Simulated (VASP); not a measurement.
# SnSe (P4mm) in VASP: single point with r2SCAN

Aim: the single point of SnSe with r2SCAN.

Program: VASP 6.6.1. These are calculated values, not measurements. Logs are shortened: lines on timing, memory, paths and dates and some standing lists are left out, and cuts for length are marked.

## (1) The cell of the first run

It takes space group P4mm (No. 99, tetragonal). Conventional cell: a = 6.020 Å, b = 6.020 Å, c = 6.020 Å, α = 90.00°, β = 90.00°, γ = 90.00°. Sn (site symmetry 4mm) has 6 Se at 3.01 Å within 4.0 Å. Within 3.8 Å of Sn (site symmetry 4mm) lie 6 Se at 2.91 to 3.11 Å. Within 4.0 Å of Sn (site symmetry 2mm) lie 6 Se at 3.01 Å. Within 3.8 Å of Se (site symmetry 4mm) lie 6 Sn at 2.91 to 3.11 Å. Within 4.0 Å of Se (site symmetry 4mm) lie 6 Sn at 3.01 Å. Se (site symmetry 2mm) has 6 Sn at 3.01 Å within 4.0 Å.

## (2) Single point, r2SCAN (atom 5 (Se) moved -0.100 Å along Cartesian [0 0 1])

POSCAR reads:

```
SnSe
1.0
    6.0200000000      0.0000000000      0.0000000000
    0.0000000000     -6.0200000000      0.0000000000
    0.0000000000      0.0000000000     -6.0200000000
Sn Se
4 4
Direct
    0.0000000000      0.5000000000      0.5000000000
    0.5000000000      0.0000000000      0.5000000000
    0.5000000000      0.5000000000      0.0000000000
    0.0000000000      0.0000000000      0.0000000000
    0.5000000000      0.0000000000      0.0166112957
    0.0000000000      0.5000000000      0.0000000000
    0.0000000000      0.0000000000      0.5000000000
    0.5000000000      0.5000000000      0.5000000000
```

INCAR.step1 reads:

```
ALGO = Normal
EDIFF = 1E-4
ENCUT = 520
GGA = PE
ISMEAR = 0
LASPH = T
LCHARG = F
LREAL = F
LWAVE = T
NBANDS = 50
NELM = 100
PREC = Accurate
SIGMA = 0.05
```

INCAR.step2 reads:

```
ALGO = Normal
EDIFF = 1E-7
ENCUT = 520
ISIF = 2
ISMEAR = 0
ISTART = 1
LASPH = T
LCHARG = T
LELF = T
LMIXTAU = T
LREAL = F
LVHAR = T
LWAVE = F
METAGGA = R2SCAN
NBANDS = 50
NELM = 100
PREC = Accurate
SIGMA = 0.05
```

KPOINTS reads:

```
k-points
0
Gamma
  6 6 6
```

Potentials or basis: VASP PAW PBE potentials, release 64 (Sn_d, Se).

The run is started by

```
cat potpaw_PBE.64/Sn_d/POTCAR potpaw_PBE.64/Se/POTCAR > POTCAR
cp INCAR.step1 INCAR
mpirun -np 1 vasp_std > vasp.out
cp INCAR.step2 INCAR
mpirun -np 1 vasp_std > vasp.out
```

OUTCAR:

```text
EDIFF = 1E-7
   ENCUT = 520
   ISIF = 2
   ISMEAR = 0
   ISTART = 1
   LASPH = T
   LREAL = F
   METAGGA = R2SCAN
   NELM = 100
   PREC = Accurate

 ion  position               nearest neighbor table
   1  0.000  0.500  0.500-   6 3.01   7 3.01   8 3.01   6 3.01   7 3.01   8 3.01
   2  0.500  0.000  0.500-   5 2.91   7 3.01   8 3.01   8 3.01   7 3.01   5 3.11
   3  0.500  0.500  0.000-   6 3.01   8 3.01   8 3.01   6 3.01   5 3.01   5 3.01
   4  0.000  0.000  0.000-   6 3.01   7 3.01   7 3.01   6 3.01   5 3.01   5 3.01
   5  0.500  0.000  0.017-   2 2.91   3 3.01   4 3.01   3 3.01   4 3.01   2 3.11
   6  0.000  0.500  0.000-   1 3.01   3 3.01   4 3.01   1 3.01   4 3.01   3 3.01
   7  0.000  0.000  0.500-   1 3.01   2 3.01   4 3.01   4 3.01   1 3.01   2 3.01
   8  0.500  0.500  0.500-   1 3.01   2 3.01   3 3.01   3 3.01   2 3.01   1 3.01

  LATTYP: Found a simple cubic cell.
 ALAT       =     6.0200000000

  Lattice vectors:

 A1 = (   6.0200000000,   0.0000000000,   0.0000000000)
 A2 = (   0.0000000000,  -6.0200000000,   0.0000000000)
 A3 = (   0.0000000000,   0.0000000000,  -6.0200000000)

Analysis of symmetry for initial positions (statically):
=====================================================================
 Subroutine PRICEL returns:
 Original cell was already a primitive cell.

 Routine SETGRP: Setting up the symmetry group for a
 simple cubic supercell.

 Subroutine GETGRP returns: Found  8 space group operations
 (whereof  4 operations were pure point group operations)
 out of a pool of 48 trial point group operations.

The static configuration has the point symmetry C_2v.
 The point group associated with its full space group is C_4v.

Analysis of symmetry for dynamics (positions and initial velocities):
=====================================================================
 Subroutine PRICEL returns:
 Original cell was already a primitive cell.

 Routine SETGRP: Setting up the symmetry group for a
 simple cubic supercell.

 Subroutine GETGRP returns: Found  8 space group operations
 (whereof  4 operations were pure point group operations)
 out of a pool of 48 trial point group operations.

The dynamic configuration has the point symmetry C_2v.
 The point group associated with its full space group is C_4v.

 Subroutine INISYM returns: Found  8 space group operations
 (whereof  4 operations are pure point group operations),
 and found     1 'primitive' translations

----------------------------------------------------------------------------------------

                                     Primitive cell

  volume of cell :     218.1672

  direct lattice vectors                    reciprocal lattice vectors
     6.020000000  0.000000000  0.000000000     0.166112957  0.000000000  0.000000000
     0.000000000 -6.020000000  0.000000000     0.000000000 -0.166112957  0.000000000
     0.000000000  0.000000000 -6.020000000     0.000000000  0.000000000 -0.166112957

  length of vectors
     6.020000000  6.020000000  6.020000000     0.166112957  0.166112957  0.166112957

  position of ions in fractional coordinates (direct lattice)
     0.000000000  0.500000000  0.500000000
     0.500000000  0.000000000  0.500000000
     0.500000000  0.500000000  0.000000000
     0.000000000  0.000000000  0.000000000
     0.500000000  0.000000000  0.016611296
     0.000000000  0.500000000  0.000000000
     0.000000000  0.000000000  0.500000000
     0.500000000  0.500000000  0.500000000

  ion indices of the primitive-cell ions
   primitive index   ion index
                 1           1
                 2           2
                 3           3
                 4           4
                 5           5
                 6           6
                 7           7
                 8           8

----------------------------------------------------------------------------------------

 KPOINTS: k-points

Automatic generation of k-mesh.
 Grid dimensions read from file:
 generate k-points for:    6    6    6

 Generating k-lattice:

  Cartesian coordinates                     Fractional coordinates (reciprocal lattice)
     0.027685493  0.000000000  0.000000000     0.166666667  0.000000000  0.000000000
     0.000000000 -0.027685493  0.000000000     0.000000000  0.166666667  0.000000000
     0.000000000  0.000000000 -0.027685493     0.000000000  0.000000000  0.166666667

  Length of vectors
     0.027685493  0.027685493  0.027685493

  Shift w.r.t. Gamma in fractional coordinates (k-lattice)
     0.000000000  0.000000000  0.000000000

 Subroutine IBZKPT returns following result:
 ===========================================

 Found     40 irreducible k-points:

 Following reciprocal coordinates:
            Coordinates               Weight
  0.000000  0.000000  0.000000      1.000000
  0.166667  0.000000  0.000000      4.000000
  0.000000  0.000000  0.166667      2.000000
  0.333333  0.000000  0.000000      4.000000
  0.000000  0.000000  0.333333      2.000000
  0.500000  0.000000  0.000000      2.000000
[... 16 lines left out ...]
  0.166667  0.166667  0.166667      8.000000
  0.333333  0.166667  0.166667     16.000000
 [... further k-points ...]
   k-points           NKPTS =     40   k-points in BZ     NKDIM =     40   number of bands    NBANDS=     50
   number of dos      NEDOS =    301   number of ions     NIONS =      8
   total plane-waves  NPLWV = 110592
   dimension x,y,z NGX =    48 NGY =   48 NGZ =   48
   dimension x,y,z NGXF=    96 NGYF=   96 NGZF=   96
   ions per type =               4   4
   NGX,Y,Z   is equivalent  to a cutoff of  13.26, 13.26, 13.26 a.u.
   NGXF,Y,Z  is equivalent  to a cutoff of  26.51, 26.51, 26.51 a.u.
 SYSTEM =  unknown system
   PREC   = accura    normal or accurate (medium, high low for compatibility)
   ISTART =      1    job   : 0-new  1-cont  2-samecut
   ICHARG =      0    charge: 1-file 2-atom 10-const
   ISPIN  =      1    spin polarized calculation?
   LNONCOLLINEAR =      F non collinear calculations
   LSORBIT =      F    spin-orbit coupling
   LASPH  =      T    aspherical Exc in radial PAW
   ENCUT  =  520.0 eV  38.22 Ry    6.18 a.u.  11.19 11.19 11.19*2*pi/ulx,y,z
   NELM   =    100;   NELMIN=  2; NELMDL=  0     # of ELM steps
   EDIFF  = 0.1E-06   stopping-criterion for ELM
   LREAL  =      F    real-space projection
   EDIFFG = 0.1E-05   stopping-criterion for IOM
   NSW    =      0    number of steps for IOM
   IBRION =     -1    ionic relax: 0-MD 1-quasi-New 2-CG
   NFREE  =      0    steps in history (QN), initial steepest desc. (CG)
   ISIF   =      2    stress and relaxation
   ISYM   =      2    0-nonsym 1-usesym 2-fastsym
   POTIM  = 0.5000    time-step for ionic-motion
   TEBEG  =    0.0;   TEEND  =   0.0 temperature during run
   PSTRESS=    0.0 pullay stress
   NELECT =      80.0000    total number of electrons
   NUPDOWN=      -1.0000    fix difference up-down
   EMIN   =  10.00;   EMAX   =-10.00  energy-range for DOS
   EFERMI =   0.00;   METHOD = LEGACY
   ISMEAR =     0;   SIGMA  =   0.05  broadening in eV -4-tet -1-fermi 0-gaus
   EFERMI_NEDOS =   21; number of points for ismear=-14 and -15
   IALGO  =     38    algorithm
   IMIX   =      4    mixing-type and parameters
     AMIX     =   0.40;   BMIX     =  1.00
     AMIX_MAG =   1.60;   BMIX_MAG =  1.00
  volume/ion in A,a.u.               =      27.27       184.03
  Fermi-wavevector in a.u.,A,eV,Ry     =   1.171768  2.214321 18.681350  1.373040
  Thomas-Fermi vector in A             =   2.308207
   LORBIT       =      0    0 simple, 1 ext, 2 COOP (PROOUT), +10 PAW based schemes
   METAGGA = R2SCAN    functional components
   LHFCALC =     F    Hartree Fock is set to
   AEXX    =    0.0000 exact exchange contribution
   IVDW    =     0    specifies the selected vdW correction
   LEPSILON=     F    determine dielectric tensor
   LRPA    =     F    only Hartree local field effects (RPA)
 non-spin polarized calculation
 Gauss-broadening in eV      SIGMA  =   0.05
  energy-cutoff  :      520.00
  volume of cell :      218.17
 maximum number of plane-waves:      5910
 NGX is ok and might be reduce to    48

 number of electron      80.0000017 magnetization

 Free energy of the ion-electron system (eV)
  ---------------------------------------------------
  ext. energy  EPLUGINS =         0.00000000
  ---------------------------------------------------
  free energy    TOTEN  =      -159.49484216 eV

  energy without entropy =     -159.49484215  energy(sigma->0) =     -159.49484216

 E-fermi :   5.8759     XC(G=0): -10.1866

 val. band max:        5.7096769049   @ k =   0.5000   0.5000   0.5000
 cond. band min:       6.0488698283   @ k =   0.3333   0.5000   0.5000
 fundamental gap:      0.3391929234
 Fermi energy:         5.8759295019

 k-point     1 :       0.0000    0.0000    0.0000
  band No.  band energies     occupation
      1     -16.8729      2.00000
      2     -16.8687      2.00000
      3     -16.8662      2.00000
      4     -16.8442      2.00000
      5     -16.8416      2.00000
      6     -16.8416      2.00000
[... 42 lines left out ...]
     49      11.1723      0.00000
     50      11.1805      0.00000

 k-point     2 :       0.1667    0.0000    0.0000
  band No.  band energies     occupation
      1     -16.8703      2.00000
      2     -16.8665      2.00000
      3     -16.8640      2.00000
      4     -16.8427      2.00000
      5     -16.8413      2.00000
      6     -16.8404      2.00000
[... 42 lines left out ...]
     49      10.9533      0.00000
     50      11.0231      0.00000

 k-point     3 :       0.0000    0.0000    0.1667
  band No.  band energies     occupation
      1     -16.8710      2.00000
      2     -16.8661      2.00000
      3     -16.8637      2.00000
      4     -16.8440      2.00000
      5     -16.8402      2.00000
      6     -16.8402      2.00000
[... 1102 lines left out ...]
     49       9.9839      0.00000
     50      10.4125      0.00000

 k-point    24 :       0.3333    0.1667    0.1667
  band No.  band energies     occupation
      1     -16.8607      2.00000
      2     -16.8582      2.00000
      3     -16.8556      2.00000
      4     -16.8447      2.00000
      5     -16.8385      2.00000
      6     -16.8383      2.00000
[... 42 lines left out ...]
     49       9.6331      0.00000
     50       9.7332      0.00000

 [... further k-points ...]

------------------------ aborting loop because EDIFF is reached ----------------------------------------

  FORCE on cell =-STRESS in cart. coord.  units (eV):
  Direction    XX          YY          ZZ          XY          YZ          ZX
  --------------------------------------------------------------------------------------
  -------------------------------------------------------------------------------------
  Total       -0.0408080     -0.0408080      0.0825630      0.0000000      0.0000000      0.0000000
  in kB       -0.2996863     -0.2996863      0.6063267      0.0000000      0.0000000      0.0000000
  external PRESSURE =       0.0023180 kB  Pullay stress =       0.0000000 kB

 VOLUME and BASIS-vectors are now :
 -----------------------------------------------------------------------------
  energy-cutoff  :      520.00
  volume of cell :      218.17
      direct lattice vectors                 reciprocal lattice vectors
     6.020000000  0.000000000  0.000000000     0.166112957  0.000000000  0.000000000
     0.000000000 -6.020000000  0.000000000     0.000000000 -0.166112957  0.000000000
     0.000000000  0.000000000 -6.020000000     0.000000000  0.000000000 -0.166112957

 POSITION                                       TOTAL-FORCE (eV/Angst)
 -----------------------------------------------------------------------------------
      0.00000     -3.01000     -3.01000         0.000000      0.000000      0.011731
      3.01000      0.00000     -3.01000         0.000000      0.000000      0.058282
      3.01000     -3.01000      0.00000         0.000000      0.000000     -0.023933
      0.00000      0.00000      0.00000         0.000000      0.000000     -0.023933
      3.01000      0.00000     -0.10000         0.000000      0.000000      0.052524
      0.00000     -3.01000      0.00000         0.000000      0.000000     -0.014491
      0.00000      0.00000     -3.01000         0.000000      0.000000     -0.030090
      3.01000     -3.01000     -3.01000         0.000000      0.000000     -0.030090
 -----------------------------------------------------------------------------------
    total drift:                                0.000000     -0.000000      0.000275

  FREE ENERGIE OF THE ION-ELECTRON SYSTEM (eV)
  ---------------------------------------------------
  free  energy   TOTEN  =      -159.4948421592 eV

  energy  without entropy=     -159.4948421521  energy(sigma->0) =     -159.49484216
```

It took 49 min on 1 thread of Intel Xeon 8259CL, shared host; peak memory 0.58 GiB.

Results:

```yaml
Free_energy: -159.4948 eV
Pressure: 0.0 GPa
Largest_force: 0.058 eV/Å
Band_gap_on_the_k_mesh: 0.34 eV
```

Forces on the atoms (eV/Å):
```
Sn   0.000  0.000  0.012
Sn   0.000  0.000  0.058
Sn   0.000  0.000 -0.024
Sn   0.000  0.000 -0.024
Se   0.000  0.000  0.053
Se   0.000  0.000 -0.014
Se   0.000  0.000 -0.030
Se   0.000  0.000 -0.030
```

Caveat: the cell differs from its parent crystal (atom 5 (Se) moved -0.100 Å along Cartesian [0 0 1]); semilocal functionals underestimate gaps, and a narrow one can read as zero; the PAW data sets were made with another functional, which shifts forces and pressure a little; spin-orbit coupling is left out, which moves the levels of the heavy elements.
